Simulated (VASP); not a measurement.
# WSe2 (2H sheet): single point with PBE

WSe2 (2H sheet), a slab with vacuum:

```xyz
3
Lattice="3.3202 0.0000 0.0000 -1.6601 2.8754 0.0000 0.0000 0.0000 30.5921" Properties=species:S:1:pos:R:3 pbc="T T T"
W     0.0000    1.9169    9.0000
Se    1.6601    0.9585   10.6783
Se    1.6601    0.9585    7.3217
```

| Item | Value |
| --- | --- |
| Program | VASP 6.6.1 |
| Task | single point |
| Functional | PBE |
| Potentials or basis | VASP PAW PBE potentials, release 64 (W_sv, Se) |
| Cutoff | 520 eV |
| k mesh | 12 × 12 × 1 |
| Occupations | gaussian, width 0.02 eV |
| Spin | no spin polarisation |
| Dipole correction | yes |
| Further INCAR settings | ALGO = Normal; EDIFF = 1e-06; NBANDS = 20 |

| Quantity | Value |
| --- | --- |
| Largest force | 0.044 eV/Å |
| Band gap on the k mesh | 1.55 eV, direct |

Forces in eV/Å, atoms in the order of the input:
```
W    0.000  0.000  0.000
Se   0.000  0.000  0.044
Se   0.000  0.000 -0.044
```

Levels at points of the mesh, in eV from the valence-band top:
| k point | band 9 | band 10 | band 11 | band 12 | band 13 | band 14 | band 15 | band 16 | band 17 | band 18 |
| --- | --- | --- | --- | --- | --- | --- | --- | --- | --- | --- |
| (0.00, 0.00, 0.00) | -2.34 | -2.14 | -1.23 | -1.23 | -0.32 | 2.90 | 2.90 | 3.07 | 3.07 | 4.22 |
| (0.50, 0.00, 0.00) | -4.14 | -2.96 | -2.12 | -0.98 | -0.95 | 2.35 | 2.72 | 3.68 | 4.34 | 4.34 |

It took 2.5 min on 1 thread of Intel(R) Xeon(R) Platinum 8488C (Sapphire Rapids), with other jobs on the host, peak memory 0.5 GiB.

Caveat: spin-orbit coupling is left out, which moves the levels of the heavy elements.
